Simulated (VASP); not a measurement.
# Si24H7F5 in VASP: single point with PBE+D3(BJ)

Aim: the single point of Si24H7F5 with PBE+D3(BJ).

Everything below comes from runs of VASP 6.6.1. Logs are shortened: lines on timing, memory, paths and dates and some standing lists are left out, and cuts for length are marked.

### 1 The cell of the first run

The cell holds a slab with vacuum, 36 atoms: a = 11.519 Å, b = 7.679 Å, c = 18.129 Å, α = 90.00°, β = 90.00°, γ = 60.00°.

### 2 Single point, PBE+D3(BJ)

The input, INCAR:

```
  PREC = Accurate
  ENCUT = 520
  EDIFF = 1E-6
  ISMEAR = 0
  SIGMA = 0.02
  LREAL = Auto
  LASPH = T
  NELM = 120
  ALGO = Normal
  ISIF = 2
  LWAVE = F
  LCHARG = F
  GGA = PE
  IVDW = 12
  NBANDS = 93
  GGA_COMPAT = F
  NELMDL = -8
```

The input, KPOINTS:

```
Automatic mesh
0
Gamma
  2 2 1
```

The input, POSCAR:

```
Si24H7F5
1.0
   11.5187690000      0.0000000000      0.0000000000
    3.8395900000      6.6503650000      0.0000000000
    0.0000000000      0.0000000000     18.1287650000
H Si F
7 24 5
Direct
    0.1111111000      0.1666667000      0.0551610000
    0.4444444000      0.1666667000      0.0551610000
    0.7777778000      0.1666667000      0.0551610000
    0.1111111000      0.6666667000      0.0551610000
    0.4444444000      0.6666667000      0.0551610000
    0.7777778000      0.6666667000      0.0551610000
    0.9974340599      0.0001191414      0.4353766395
    0.1111111000      0.1666667000      0.1379024000
    0.4444444000      0.1666667000      0.1379024000
    0.7777778000      0.1666667000      0.1379024000
    0.1111111000      0.6666667000      0.1379024000
    0.4444444000      0.6666667000      0.1379024000
    0.7777778000      0.6666667000      0.1379024000
   -0.1112442354      0.3335366336      0.1799302374
    0.2221637353      0.3333410197      0.1796844988
    0.5554908941      0.3333988351      0.1797791511
   -0.1112329759      0.8332445690      0.1797535168
    0.2222289866      0.8332945808      0.1800817964
    0.5555204939      0.8333412947      0.1798683809
   -0.1106839844      0.3312755791      0.3093600499
    0.2218839772      0.3332760241      0.3091748560
    0.5550345877      0.3337192606      0.3093378825
   -0.1110004207      0.8338955595      0.3090682448
    0.2202872122      0.8344330948      0.3096007149
    0.5552132412      0.8332089713      0.3094840821
   -0.0009191304     -0.0001477464      0.3528117762
    0.3324824036     -0.0001512330      0.3509639139
    0.6666867331     -0.0000332022      0.3508113461
   -0.0007153577      0.5002120084      0.3505771220
    0.3325180659      0.5007273735      0.3509544381
    0.6669978208      0.4993879472      0.3509005589
    0.3315641000      0.0010584598      0.4406813137
    0.6678170647      0.0001089282      0.4405276540
   -0.0004733672      0.5006633824      0.4403642838
    0.3319217850      0.5009021912      0.4406731729
    0.6675885139      0.4984640230      0.4406202364
```

Potentials or basis: VASP PAW PBE potentials, release 64 (H, Si, F).

Launch:

```console
cat potpaw_PBE.64/H/POTCAR potpaw_PBE.64/Si/POTCAR potpaw_PBE.64/F/POTCAR > POTCAR
mpirun -np 1 vasp_std > vasp.out
```

OUTCAR:

```text
PREC = Accurate
   ENCUT = 520
   EDIFF = 1E-6
   ISMEAR = 0
   LREAL = Auto
   LASPH = T
   NELM = 120
   ISIF = 2
   GGA = PE
   IVDW = 12
   NELMDL = -8
 IVDW          = 12

 ion  position               nearest neighbor table
   1  0.111  0.167  0.055-   8 1.50
   2  0.444  0.167  0.055-   9 1.50
   3  0.778  0.167  0.055-  10 1.50
   4  0.111  0.667  0.055-  11 1.50
   5  0.444  0.667  0.055-  12 1.50
   6  0.778  0.667  0.055-  13 1.50
   7  0.997  0.000  0.435-  26 1.50
   8  0.111  0.167  0.138-   1 1.50  15 2.34  18 2.35  14 2.35
   9  0.444  0.167  0.138-   2 1.50  16 2.34  15 2.34  19 2.34
  10  0.778  0.167  0.138-   3 1.50  17 2.34  16 2.34  14 2.34
  11  0.111  0.667  0.138-   4 1.50  15 2.34  17 2.34  18 2.34
  12  0.444  0.667  0.138-   5 1.50  16 2.34  19 2.34  18 2.34
  13  0.778  0.667  0.138-   6 1.50  17 2.34  14 2.34  19 2.34
[... 16 lines left out ...]
  30  0.333  0.501  0.351-  35 1.63  24 2.34  21 2.34  22 2.34
  31  0.667  0.499  0.351-  36 1.63  20 2.34  22 2.34  25 2.34
  32  0.332  0.001  0.441-  27 1.63
  33  0.668  0.000  0.441-  28 1.63
  34  1.000  0.501  0.440-  29 1.63
  35  0.332  0.501  0.441-  30 1.63
  36  0.668  0.498  0.441-  31 1.63

  LATTYP: Found a simple monoclinic cell.
 ALAT       =     7.6791800344
 B/A-ratio  =     2.3607683267
 C/A-ratio  =     1.3228755546
 COS(beta)  =    -0.1889823052

  Lattice vectors:

 A1 = (   3.8395900000,   6.6503650000,   0.0000000000)
 A2 = (   0.0000000000,   0.0000000000,  18.1287650000)
 A3 = (   7.6791790000,  -6.6503650000,   0.0000000000)

Analysis of symmetry for initial positions (statically):
=====================================================================
 Subroutine PRICEL returns:
 Original cell was already a primitive cell.

 Routine SETGRP: Setting up the symmetry group for a
 simple monoclinic supercell.

 Subroutine GETGRP returns: Found  1 space group operations
 (whereof  1 operations were pure point group operations)
 out of a pool of  4 trial point group operations.

The static configuration has the point symmetry C_1 .

Analysis of symmetry for dynamics (positions and initial velocities):
=====================================================================
 Subroutine PRICEL returns:
 Original cell was already a primitive cell.

 Routine SETGRP: Setting up the symmetry group for a
 simple monoclinic supercell.

 Subroutine GETGRP returns: Found  1 space group operations
 (whereof  1 operations were pure point group operations)
 out of a pool of  4 trial point group operations.

The dynamic configuration has the point symmetry C_1 .

 Subroutine INISYM returns: Found  1 space group operations
 (whereof  1 operations are pure point group operations),
 and found     1 'primitive' translations

----------------------------------------------------------------------------------------

                                     Primitive cell

  volume of cell :    1388.7362

  direct lattice vectors                    reciprocal lattice vectors
    11.518769000  0.000000000  0.000000000     0.086814832 -0.050122567  0.000000000
     3.839590000  6.650365000  0.000000000     0.000000000  0.150367687  0.000000000
     0.000000000  0.000000000 18.128765000     0.000000000  0.000000000  0.055160956

  length of vectors
    11.518769000  7.679180034 18.128765000     0.100245134  0.150367687  0.055160956

  position of ions in fractional coordinates (direct lattice)
     0.111111100  0.166666700  0.055161000
     0.444444400  0.166666700  0.055161000
     0.777777800  0.166666700  0.055161000
     0.111111100  0.666666700  0.055161000
     0.444444400  0.666666700  0.055161000
     0.777777800  0.666666700  0.055161000
[... 28 lines left out ...]
     0.331921785  0.500902191  0.440673173
     0.667588514  0.498464023  0.440620236

  ion indices of the primitive-cell ions
   primitive index   ion index
                 1           1
                 2           2
                 3           3
                 4           4
                 5           5
                 6           6
[... 28 lines left out ...]
                35          35
                36          36

----------------------------------------------------------------------------------------

 KPOINTS: Automatic mesh

Automatic generation of k-mesh.
 Grid dimensions read from file:
 generate k-points for:    2    2    1

 Generating k-lattice:

  Cartesian coordinates                     Fractional coordinates (reciprocal lattice)
     0.043407416 -0.025061283  0.000000000     0.500000000  0.000000000  0.000000000
     0.000000000  0.075183843  0.000000000     0.000000000  0.500000000  0.000000000
     0.000000000  0.000000000  0.055160956     0.000000000  0.000000000  1.000000000

  Length of vectors
     0.050122567  0.075183843  0.055160956

  Shift w.r.t. Gamma in fractional coordinates (k-lattice)
     0.000000000  0.000000000  0.000000000

 Subroutine IBZKPT returns following result:
 ===========================================

 Found      4 irreducible k-points:

 Following reciprocal coordinates:
            Coordinates               Weight
  0.000000  0.000000  0.000000      1.000000
  0.500000  0.000000  0.000000      1.000000
  0.000000  0.500000  0.000000      1.000000
  0.500000  0.500000  0.000000      1.000000
   k-points           NKPTS =      4   k-points in BZ     NKDIM =      4   number of bands    NBANDS=     93
   number of dos      NEDOS =    301   number of ions     NIONS =     36
   total plane-waves  NPLWV = 756000
   dimension x,y,z NGX =    90 NGY =   60 NGZ =  140
   dimension x,y,z NGXF=   180 NGYF=  120 NGZF=  280
   ions per type =               7  24   5
   NGX,Y,Z   is equivalent  to a cutoff of  12.99, 12.99, 12.84 a.u.
   NGXF,Y,Z  is equivalent  to a cutoff of  25.98, 25.98, 25.68 a.u.
 SYSTEM =  unknown system
   PREC   = accura    normal or accurate (medium, high low for compatibility)
   ISTART =      0    job   : 0-new  1-cont  2-samecut
   ICHARG =      2    charge: 1-file 2-atom 10-const
   ISPIN  =      1    spin polarized calculation?
   LNONCOLLINEAR =      F non collinear calculations
   LSORBIT =      F    spin-orbit coupling
   LASPH  =      T    aspherical Exc in radial PAW
   ENCUT  =  520.0 eV  38.22 Ry    6.18 a.u.  21.42 14.28 33.71*2*pi/ulx,y,z
   NELM   =    120;   NELMIN=  2; NELMDL= -8     # of ELM steps
   EDIFF  = 0.1E-05   stopping-criterion for ELM
   LREAL  =      T    real-space projection
   EDIFFG = 0.1E-04   stopping-criterion for IOM
   NSW    =      0    number of steps for IOM
   IBRION =     -1    ionic relax: 0-MD 1-quasi-New 2-CG
   NFREE  =      0    steps in history (QN), initial steepest desc. (CG)
   ISIF   =      2    stress and relaxation
   ISYM   =      2    0-nonsym 1-usesym 2-fastsym
   POTIM  = 0.5000    time-step for ionic-motion
   TEBEG  =    0.0;   TEEND  =   0.0 temperature during run
   PSTRESS=    0.0 pullay stress
   NELECT =     138.0000    total number of electrons
   NUPDOWN=      -1.0000    fix difference up-down
   EMIN   =  10.00;   EMAX   =-10.00  energy-range for DOS
   EFERMI =   0.00;   METHOD = LEGACY
   ISMEAR =     0;   SIGMA  =   0.02  broadening in eV -4-tet -1-fermi 0-gaus
   EFERMI_NEDOS =   21; number of points for ismear=-14 and -15
   IALGO  =     38    algorithm
   IMIX   =      4    mixing-type and parameters
     AMIX     =   0.40;   BMIX     =  1.00
     AMIX_MAG =   1.60;   BMIX_MAG =  1.00
  volume/ion in A,a.u.               =      38.58       260.32
  Fermi-wavevector in a.u.,A,eV,Ry     =   0.758277  1.432936  7.823134  0.574984
  Thomas-Fermi vector in A             =   1.856812
   LORBIT       =      0    0 simple, 1 ext, 2 COOP (PROOUT), +10 PAW based schemes
   GGA     = PE    functional components
   LHFCALC =     F    Hartree Fock is set to
   AEXX    =    0.0000 exact exchange contribution
   IVDW    =    12    specifies the selected vdW correction
   LEPSILON=     F    determine dielectric tensor
   LRPA    =     F    only Hartree local field effects (RPA)
 non-spin polarized calculation
 Gauss-broadening in eV      SIGMA  =   0.02
  energy-cutoff  :      520.00
  volume of cell :     1388.74
 maximum number of plane-waves:     37450
 NGX is ok and might be reduce to    90
   NGX = 43   NGY = 29   NGZ = 67

 number of electron     137.9999991 magnetization

 Free energy of the ion-electron system (eV)
  ---------------------------------------------------
  ext. energy  EPLUGINS =         0.00000000
  ---------------------------------------------------
  free energy    TOTEN  =      -179.18763468 eV

  energy without entropy =     -179.18763468  energy(sigma->0) =     -179.18763468

 E-fermi :  -1.1787     XC(G=0):  -4.4467

 val. band max:       -1.3561026010   @ k =   0.0000   0.0000   0.0000
 cond. band min:      -0.1146473775   @ k =   0.5000   0.0000   0.0000
 fundamental gap:      1.2414552235
 Fermi energy:        -1.1787497395

 k-point     1 :       0.0000    0.0000    0.0000
  band No.  band energies     occupation
      1     -25.7768      2.00000
      2     -25.7641      2.00000
      3     -25.7585      2.00000
      4     -25.7519      2.00000
      5     -25.7519      2.00000
      6     -12.7185      2.00000
[... 73 lines left out ...]
     80       1.1318      0.00000
     81       1.5882      0.00000

 k-point     2 :       0.5000    0.0000    0.0000
  band No.  band energies     occupation
      1     -25.7736      2.00000
      2     -25.7700      2.00000
      3     -25.7559      2.00000
      4     -25.7519      2.00000
      5     -25.7519      2.00000
      6     -12.4067      2.00000
[... 73 lines left out ...]
     80       1.3453      0.00000
     81       1.4652      0.00000

 k-point     3 :       0.0000    0.5000    0.0000
  band No.  band energies     occupation
      1     -25.7732      2.00000
      2     -25.7625      2.00000
      3     -25.7617      2.00000
      4     -25.7537      2.00000
      5     -25.7523      2.00000
      6     -12.0265      2.00000
[... 73 lines left out ...]
     80       1.7035      0.00000
     81       1.7888      0.00000

 k-point     4 :       0.5000    0.5000    0.0000
  band No.  band energies     occupation
      1     -25.7741      2.00000
      2     -25.7620      2.00000
      3     -25.7598      2.00000
      4     -25.7542      2.00000
      5     -25.7531      2.00000
      6     -12.1764      2.00000
[... 73 lines left out ...]
     80       1.9579      0.00000
     81       1.9733      0.00000
 [bands above 81 left out]

------------------------ aborting loop because EDIFF is reached ----------------------------------------

 Edisp (eV)   -5.85679

 E8    (eV) :    -2.4458

  FORCE on cell =-STRESS in cart. coord.  units (eV):
  Direction    XX          YY          ZZ          XY          YZ          ZX
  --------------------------------------------------------------------------------------
  -------------------------------------------------------------------------------------
  Total       2.44622     3.65607     1.14350     1.51478    -0.00698     0.09816
  in kB       2.82219     4.21799     1.31925     1.74760    -0.00806     0.11324
  external pressure =        2.79 kB  Pullay stress =        0.00 kB

 VOLUME and BASIS-vectors are now :
 -----------------------------------------------------------------------------
  energy-cutoff  :      520.00
  volume of cell :     1388.74
      direct lattice vectors                 reciprocal lattice vectors
    11.518769000  0.000000000  0.000000000     0.086814832 -0.050122567  0.000000000
     3.839590000  6.650365000  0.000000000     0.000000000  0.150367687  0.000000000
     0.000000000  0.000000000 18.128765000     0.000000000  0.000000000  0.055160956

 POSITION                                       TOTAL-FORCE (eV/Angst)
 -----------------------------------------------------------------------------------
      1.91979      1.10839      1.00000         0.002741     -0.001437     -0.029201
      5.75938      1.10839      1.00000         0.001782     -0.003003     -0.026504
      9.59897      1.10839      1.00000        -0.004938      0.004957     -0.029488
      3.83959      4.43358      1.00000         0.003990     -0.003516     -0.029866
      7.67918      4.43358      1.00000        -0.001004      0.001854     -0.025673
     11.51877      4.43358      1.00000        -0.007314     -0.000673     -0.028214
[... 28 lines left out ...]
      5.74659      3.33118      7.98886        -0.004356      0.004596      0.183613
      9.60370      3.31497      7.98790        -0.002790     -0.003630      0.186734
 -----------------------------------------------------------------------------------
    total drift:                                0.014020     -0.000569      0.094256

  FREE ENERGIE OF THE ION-ELECTRON SYSTEM (eV)
  ---------------------------------------------------
  free  energy   TOTEN  =      -185.0444212612 eV

  energy  without entropy=     -185.0444212612  energy(sigma->0) =     -185.04442126
```

Run time: 41 min. Hardware: 1 thread of Intel Xeon 8259CL, shared host; peak memory 1.5 GiB.

Results:

```yaml
Free_energy: -185.0444 eV
Largest_force: 0.189 eV/Å
Band_gap_on_the_k_mesh: 1.24 eV (least direct gap 1.25 eV)
Dispersion_energy_per_atom: -0.163 eV
```

Forces on the atoms (eV/Å):
```
H    0.003 -0.001 -0.029
H    0.002 -0.003 -0.027
H   -0.005  0.005 -0.029
H    0.004 -0.004 -0.030
H   -0.001  0.002 -0.026
H   -0.007 -0.001 -0.028
H    0.018 -0.001 -0.009
Si  -0.021 -0.014  0.025
Si  -0.003 -0.002  0.029
Si   0.013 -0.006  0.019
Si   0.006  0.017  0.019
Si  -0.017  0.014  0.041
Si   0.003 -0.006  0.028
Si   0.000 -0.002  0.006
Si  -0.002  0.002  0.007
Si   0.000 -0.001  0.007
Si  -0.003  0.001  0.008
Si  -0.002  0.001  0.004
Si  -0.001 -0.002  0.004
Si   0.001  0.008 -0.008
Si   0.010  0.000  0.004
Si   0.004 -0.001  0.000
Si  -0.002  0.002  0.001
Si   0.010 -0.006 -0.006
Si   0.006  0.000 -0.003
Si   0.006  0.000  0.005
Si   0.001  0.002 -0.186
Si  -0.001 -0.002 -0.185
Si  -0.001 -0.002 -0.188
Si  -0.003  0.001 -0.189
Si  -0.002  0.000 -0.185
F   -0.005 -0.001  0.183
F   -0.001  0.001  0.183
F   -0.002 -0.001  0.183
F   -0.004  0.005  0.184
F   -0.003 -0.004  0.187
```

Caveat: there is no dipole correction, which matters where the two faces differ.
